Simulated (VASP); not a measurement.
# AcSb (F-43m) in VASP: a series of runs

Runs on AcSb. Level: PBE. Tasks: single point.

All numbers are computed with VASP 6.6.1; they aren't measurements. Logs are shortened: lines on timing, memory, paths and dates and some standing lists are left out, and cuts for length are marked.

### Step 1. The cell of the first run

Symmetry: F-43m, No. 216, cubic system. Conventional cell: a = 7.551 Å, b = 7.551 Å, c = 7.551 Å, α = 90.00°, β = 90.00°, γ = 90.00°. Within 4.3 Å of Ac (site symmetry -43m) lie 4 Sb at 3.27 Å. Sb (site symmetry -43m) has 4 Ac at 3.27 Å within 4.3 Å.

### Step 2. Single point, PBE

INCAR

```
SYSTEM = AcSb
ALGO     = Fast           ! electronic algorithm
EDIFF    = 1E-6           ! SCF threshold, eV
ENCUT    = 520            ! plane-wave cutoff, eV
GGA      = PE             ! functional
ISIF     = 2              ! what is computed and relaxed
ISMEAR   = 0              ! smearing method
LASPH    = .TRUE.         ! aspherical terms in the spheres
LCHARG   = .FALSE.        ! write CHGCAR
LREAL    = .FALSE.        ! projectors in reciprocal space
LWAVE    = .FALSE.        ! write WAVECAR
NBANDS   = 15             ! bands
NELM     = 100            ! most SCF steps
PREC     = Accurate       ! precision mode
SIGMA    = 0.05           ! smearing width, eV
```

KPOINTS

```
k-points
0
G
  8 8 8
  0 0 0
```

POSCAR

```
AcSb
1.0
    0.0000000000      3.7754431011      3.7754431011
    3.7754431011      0.0000000000      3.7754431011
    3.7754431011      3.7754431011      0.0000000000
Ac Sb
1 1
Direct
    0.0000000000      0.0000000000      0.0000000000
    0.2500000000      0.2500000000      0.2500000000
```

Potentials or basis: VASP PAW PBE potentials, release 64 (Ac, Sb).

Launch:

```console
$ cat potpaw_PBE.64/Ac/POTCAR potpaw_PBE.64/Sb/POTCAR > POTCAR
$ mpirun -np 1 vasp_std > vasp.out
```

OUTCAR:

```text
SYSTEM = AcSb
   EDIFF = 1E-6
   ENCUT = 520
   GGA = PE
   ISIF = 2
   ISMEAR = 0
   LASPH = .TRUE.
   LREAL = .FALSE.
   NELM = 100
   PREC = Accurate

 ion  position               nearest neighbor table
   1  0.000  0.000  0.000-   2 3.27   2 3.27   2 3.27   2 3.27
   2  0.250  0.250  0.250-   1 3.27   1 3.27   1 3.27   1 3.27

  LATTYP: Found a face centered cubic cell.
 ALAT       =     7.5508862022

  Lattice vectors:

 A1 = (   0.0000000000,   3.7754431011,   3.7754431011)
 A2 = (   3.7754431011,   0.0000000000,   3.7754431011)
 A3 = (   3.7754431011,   3.7754431011,   0.0000000000)

Analysis of symmetry for initial positions (statically):
=====================================================================
 Subroutine PRICEL returns:
 Original cell was already a primitive cell.

 Routine SETGRP: Setting up the symmetry group for a
 face centered cubic supercell.

 Subroutine GETGRP returns: Found 24 space group operations
 (whereof 24 operations were pure point group operations)
 out of a pool of 48 trial point group operations.

The static configuration has the point symmetry T_d .

Analysis of symmetry for dynamics (positions and initial velocities):
=====================================================================
 Subroutine PRICEL returns:
 Original cell was already a primitive cell.

 Routine SETGRP: Setting up the symmetry group for a
 face centered cubic supercell.

 Subroutine GETGRP returns: Found 24 space group operations
 (whereof 24 operations were pure point group operations)
 out of a pool of 48 trial point group operations.

The dynamic configuration has the point symmetry T_d .

 Subroutine INISYM returns: Found 24 space group operations
 (whereof 24 operations are pure point group operations),
 and found     1 'primitive' translations

----------------------------------------------------------------------------------------

                                     Primitive cell

  volume of cell :     107.6301

  direct lattice vectors                    reciprocal lattice vectors
     0.000000000  3.775443101  3.775443101    -0.132434786  0.132434786  0.132434786
     3.775443101  0.000000000  3.775443101     0.132434786 -0.132434786  0.132434786
     3.775443101  3.775443101  0.000000000     0.132434786  0.132434786 -0.132434786

  length of vectors
     5.339282838  5.339282838  5.339282838     0.229383778  0.229383778  0.229383778

  position of ions in fractional coordinates (direct lattice)
     0.000000000  0.000000000  0.000000000
     0.250000000  0.250000000  0.250000000

  ion indices of the primitive-cell ions
   primitive index   ion index
                 1           1
                 2           2

----------------------------------------------------------------------------------------

 KPOINTS: k-points

Automatic generation of k-mesh.
 Grid dimensions read from file:
 generate k-points for:    8    8    8

 Generating k-lattice:

  Cartesian coordinates                     Fractional coordinates (reciprocal lattice)
    -0.016554348  0.016554348  0.016554348     0.125000000  0.000000000  0.000000000
     0.016554348 -0.016554348  0.016554348     0.000000000  0.125000000  0.000000000
     0.016554348  0.016554348 -0.016554348     0.000000000  0.000000000  0.125000000

  Length of vectors
     0.028672972  0.028672972  0.028672972

  Shift w.r.t. Gamma in fractional coordinates (k-lattice)
     0.000000000  0.000000000  0.000000000

 Subroutine IBZKPT returns following result:
 ===========================================

 Found     29 irreducible k-points:

 Following reciprocal coordinates:
            Coordinates               Weight
  0.000000  0.000000  0.000000      1.000000
  0.125000  0.000000  0.000000      8.000000
  0.250000  0.000000  0.000000      8.000000
  0.375000  0.000000  0.000000      8.000000
  0.500000  0.000000  0.000000      4.000000
  0.125000  0.125000  0.000000      6.000000
[... 16 lines left out ...]
  0.500000  0.250000  0.125000     48.000000
 -0.375000  0.250000  0.125000     24.000000
 [... further k-points ...]
   k-points           NKPTS =     29   k-points in BZ     NKDIM =     29   number of bands    NBANDS=     15
   number of dos      NEDOS =    301   number of ions     NIONS =      2
   total plane-waves  NPLWV =  64000
   dimension x,y,z NGX =    40 NGY =   40 NGZ =   40
   dimension x,y,z NGXF=    80 NGYF=   80 NGZF=   80
   ions per type =               1   1
   NGX,Y,Z   is equivalent  to a cutoff of  12.45, 12.45, 12.45 a.u.
   NGXF,Y,Z  is equivalent  to a cutoff of  24.91, 24.91, 24.91 a.u.
 SYSTEM =  AcSb
   PREC   = accura    normal or accurate (medium, high low for compatibility)
   ISTART =      0    job   : 0-new  1-cont  2-samecut
   ICHARG =      2    charge: 1-file 2-atom 10-const
   ISPIN  =      1    spin polarized calculation?
   LNONCOLLINEAR =      F non collinear calculations
   LSORBIT =      F    spin-orbit coupling
   LASPH  =      T    aspherical Exc in radial PAW
   ENCUT  =  520.0 eV  38.22 Ry    6.18 a.u.   9.93  9.93  9.93*2*pi/ulx,y,z
   NELM   =    100;   NELMIN=  2; NELMDL= -5     # of ELM steps
   EDIFF  = 0.1E-05   stopping-criterion for ELM
   LREAL  =      F    real-space projection
   EDIFFG = 0.1E-04   stopping-criterion for IOM
   NSW    =      0    number of steps for IOM
   IBRION =     -1    ionic relax: 0-MD 1-quasi-New 2-CG
   NFREE  =      0    steps in history (QN), initial steepest desc. (CG)
   ISIF   =      2    stress and relaxation
   ISYM   =      2    0-nonsym 1-usesym 2-fastsym
   POTIM  = 0.5000    time-step for ionic-motion
   TEBEG  =    0.0;   TEEND  =   0.0 temperature during run
   PSTRESS=    0.0 pullay stress
   NELECT =      16.0000    total number of electrons
   NUPDOWN=      -1.0000    fix difference up-down
   EMIN   =  10.00;   EMAX   =-10.00  energy-range for DOS
   EFERMI =   0.00;   METHOD = LEGACY
   ISMEAR =     0;   SIGMA  =   0.05  broadening in eV -4-tet -1-fermi 0-gaus
   EFERMI_NEDOS =   21; number of points for ismear=-14 and -15
   IALGO  =     68    algorithm
   IMIX   =      4    mixing-type and parameters
     AMIX     =   0.40;   BMIX     =  1.00
     AMIX_MAG =   1.60;   BMIX_MAG =  1.00
  volume/ion in A,a.u.               =      53.82       363.16
  Fermi-wavevector in a.u.,A,eV,Ry     =   0.867235  1.638837 10.232899  0.752097
  Thomas-Fermi vector in A             =   1.985740
   LORBIT       =      0    0 simple, 1 ext, 2 COOP (PROOUT), +10 PAW based schemes
   GGA     = PE    functional components
   LHFCALC =     F    Hartree Fock is set to
   AEXX    =    0.0000 exact exchange contribution
   IVDW    =     0    specifies the selected vdW correction
   LEPSILON=     F    determine dielectric tensor
   LRPA    =     F    only Hartree local field effects (RPA)
 non-spin polarized calculation
 RMM-DIIS sequential band-by-band and
 Gauss-broadening in eV      SIGMA  =   0.05
  energy-cutoff  :      520.00
  volume of cell :      107.63
 maximum number of plane-waves:      2922
   NGX = 19   NGY = 19   NGZ = 19

 number of electron      16.0000001 magnetization

 Free energy of the ion-electron system (eV)
  ---------------------------------------------------
  ext. energy  EPLUGINS =         0.00000000
  ---------------------------------------------------
  free energy    TOTEN  =        -9.63559419 eV

  energy without entropy =       -9.63559419  energy(sigma->0) =       -9.63559419

 E-fermi :   2.9432     XC(G=0):  -7.5933

 val. band max:        2.6616236067   @ k =  -0.2500   0.5000   0.2500
 cond. band min:       4.0253851920   @ k =  -0.2500   0.5000   0.2500
 fundamental gap:      1.3637615854
 Fermi energy:         2.9431839409

 k-point     1 :       0.0000    0.0000    0.0000
  band No.  band energies     occupation
      1     -32.5176      2.00000
      2     -12.1943      2.00000
      3     -12.1943      2.00000
      4     -12.1943      2.00000
      5      -5.1837      2.00000
      6       1.7624      2.00000
      7       1.7624      2.00000
      8       1.7624      2.00000
      9       4.0780      0.00000
     10       5.3784      0.00000
     11       5.3784      0.00000
     12       7.0450      0.00000
     13       7.0450      0.00000
     14       7.0450      0.00000
     15       8.2049      0.00000

 k-point     2 :       0.1250    0.0000    0.0000
  band No.  band energies     occupation
      1     -32.5173      2.00000
      2     -12.2161      2.00000
      3     -12.1969      2.00000
      4     -12.1969      2.00000
      5      -5.1118      2.00000
      6       1.5837      2.00000
      7       1.8127      2.00000
      8       1.8127      2.00000
      9       4.4986      0.00000
     10       5.2776      0.00000
     11       5.2776      0.00000
     12       6.9653      0.00000
     13       7.2635      0.00000
     14       7.2635      0.00000
     15       8.1426      0.00000

 k-point     3 :       0.2500    0.0000    0.0000
  band No.  band energies     occupation
      1     -32.5166      2.00000
      2     -12.2678      2.00000
      3     -12.2032      2.00000
      4     -12.2032      2.00000
      5      -4.9394      2.00000
      6       1.3534      2.00000
      7       1.9278      2.00000
      8       1.9278      2.00000
      9       5.2050      0.00000
     10       5.2050      0.00000
     11       5.2722      0.00000
     12       6.9497      0.00000
     13       7.1813      0.00000
     14       7.5654      0.00000
     15       7.5791      0.00000

 k-point     4 :       0.3750    0.0000    0.0000
  band No.  band energies     occupation
      1     -32.5159      2.00000
      2     -12.3179      2.00000
      3     -12.2096      2.00000
      4     -12.2096      2.00000
      5      -4.7696      2.00000
      6       1.3045      2.00000
      7       2.0289      2.00000
      8       2.0289      2.00000
      9       5.3962      0.00000
     10       5.3962      0.00000
     11       5.5419      0.00000
     12       6.0148      0.00000
     13       7.0119      0.00000
     14       7.0119      0.00000
     15       7.4828      0.00000
[... 307 lines left out ...]
 k-point    22 :       0.3750    0.2500    0.1250
  band No.  band energies     occupation
      1     -32.5161      2.00000
      2     -12.2869      2.00000
      3     -12.2239      2.00000
      4     -12.2109      2.00000
      5      -4.8077      2.00000
      6       1.1867      2.00000
      7       2.0331      2.00000
      8       2.1070      2.00000
      9       4.6209      0.00000
     10       5.6531      0.00000
     11       5.8048      0.00000
     12       6.5178      0.00000
     13       7.3034      0.00000
     14       7.5962      0.00000
     15       7.6532      0.00000

 k-point    23 :       0.5000    0.2500    0.1250
  band No.  band energies     occupation
      1     -32.5156      2.00000
      2     -12.3170      2.00000
      3     -12.2371      2.00000
      4     -12.2179      2.00000
      5      -4.6683      2.00000
      6       1.2648      2.00000
      7       1.9650      2.00000
      8       2.2438      2.00000
      9       4.6726      0.00000
     10       5.2713      0.00000
     11       5.8370      0.00000
     12       6.7145      0.00000
     13       6.9078      0.00000
     14       7.5578      0.00000
     15       7.6830      0.00000

 k-point    24 :      -0.3750    0.2500    0.1250
  band No.  band energies     occupation
      1     -32.5153      2.00000
      2     -12.3295      2.00000
      3     -12.2417      2.00000
      4     -12.2215      2.00000
      5      -4.6111      2.00000
      6       1.3844      2.00000
      7       1.8675      2.00000
      8       2.2999      2.00000
      9       4.5341      0.00000
     10       5.3648      0.00000
     11       5.6862      0.00000
     12       6.7093      0.00000
     13       6.9634      0.00000
     14       7.1949      0.00000
     15       7.8436      0.00000

 [... further k-points ...]

------------------------ aborting loop because EDIFF is reached ----------------------------------------

  FORCE on cell =-STRESS in cart. coord.  units (eV):
  Direction    XX          YY          ZZ          XY          YZ          ZX
  --------------------------------------------------------------------------------------
  -------------------------------------------------------------------------------------
  Total       -0.1726979     -0.1726979     -0.1726979     -0.0000000      0.0000000     -0.0000000
  in kB       -2.5707734     -2.5707734     -2.5707734     -0.0000000      0.0000000     -0.0000000
  external PRESSURE =      -2.5707734 kB  Pullay stress =       0.0000000 kB

 VOLUME and BASIS-vectors are now :
 -----------------------------------------------------------------------------
  energy-cutoff  :      520.00
  volume of cell :      107.63
      direct lattice vectors                 reciprocal lattice vectors
     0.000000000  3.775443101  3.775443101    -0.132434786  0.132434786  0.132434786
     3.775443101  0.000000000  3.775443101     0.132434786 -0.132434786  0.132434786
     3.775443101  3.775443101  0.000000000     0.132434786  0.132434786 -0.132434786

 POSITION                                       TOTAL-FORCE (eV/Angst)
 -----------------------------------------------------------------------------------
      0.00000      0.00000      0.00000        -0.000000     -0.000000      0.000000
      1.88772      1.88772      1.88772         0.000000      0.000000     -0.000000
 -----------------------------------------------------------------------------------
    total drift:                                0.000000      0.000000      0.000000

  FREE ENERGIE OF THE ION-ELECTRON SYSTEM (eV)
  ---------------------------------------------------
  free  energy   TOTEN  =        -9.6355941897 eV

  energy  without entropy=       -9.6355941897  energy(sigma->0) =       -9.63559419
```

Wall time 64 s (1 thread of Intel Xeon Platinum 8488C (Sapphire Rapids), shared host); peak memory 0.28 GiB.

Results:

```yaml
Free_energy: -9.6356 eV
Pressure: -0.3 GPa
Band_gap_on_the_k_mesh: 1.36 eV
```

Caveat: spin-orbit coupling is left out, which moves the levels of the heavy elements.

### Step 3. Single point, PBE

This run uses another cell than the first one, of 53.31 Å³/atom.

INCAR

```
SYSTEM = AcSb
PREC     = Accurate       ! precision mode
ENCUT    = 520            ! plane-wave cutoff, eV
EDIFF    = 1E-6           ! SCF threshold, eV
ISMEAR   = 0              ! smearing method
SIGMA    = 0.05           ! smearing width, eV
LREAL    = .False.        ! projectors in reciprocal space
LASPH    = .True.         ! aspherical terms in the spheres
NELM     = 100            ! most SCF steps
ALGO     = Normal         ! electronic algorithm
ISIF     = 2              ! what is computed and relaxed
LWAVE    = .False.        ! write WAVECAR
LCHARG   = .False.        ! write CHGCAR
GGA      = PE             ! functional
NBANDS   = 15             ! bands
```

KPOINTS

```
regular mesh
0
Gamma
  8 8 8
  0 0 0
```

POSCAR

```
AcSb
1.0
    0.0000000000      3.7636641331      3.7636641331
    3.7636641331      0.0000000000      3.7636641331
    3.7636641331      3.7636641331      0.0000000000
Ac Sb
1 1
Direct
    0.0000000000      0.0000000000      0.0000000000
    0.2500000000      0.2500000000      0.2500000000
```

Potentials or basis: VASP PAW PBE potentials, release 64 (Ac, Sb).

Launch:

```console
$ cat potpaw_PBE.64/Ac/POTCAR potpaw_PBE.64/Sb/POTCAR > POTCAR
$ mpirun -np 1 vasp_std > vasp.out
```

Run time: 49 s. Hardware: 1 thread of Intel Xeon Platinum 8488C (Sapphire Rapids), shared host; peak memory 0.28 GiB.

The run converged. Its results:

```
Free energy            : -9.6364 eV
Pressure               : 0.0 GPa
Band gap on the k mesh : 1.35 eV
```

Levels at points of the mesh, in eV from the valence-band top:
```csv
k point,band 5,band 6,band 7,band 8,band 9,band 10,band 11,band 12
"(0.00, 0.00, 0.00)",-7.87,-0.92,-0.92,-0.92,1.42,2.72,2.72,4.39
"(0.50, 0.00, 0.00)",-7.37,-1.34,-0.61,-0.61,2.64,3.03,3.03,3.15
"(0.50, 0.50, 0.00)",-7.19,-1.85,-0.02,-0.02,1.41,2.47,3.63,3.63
```

Caveat: spin-orbit coupling is left out, which moves the levels of the heavy elements.

(Part 1 of 2 ends here.)
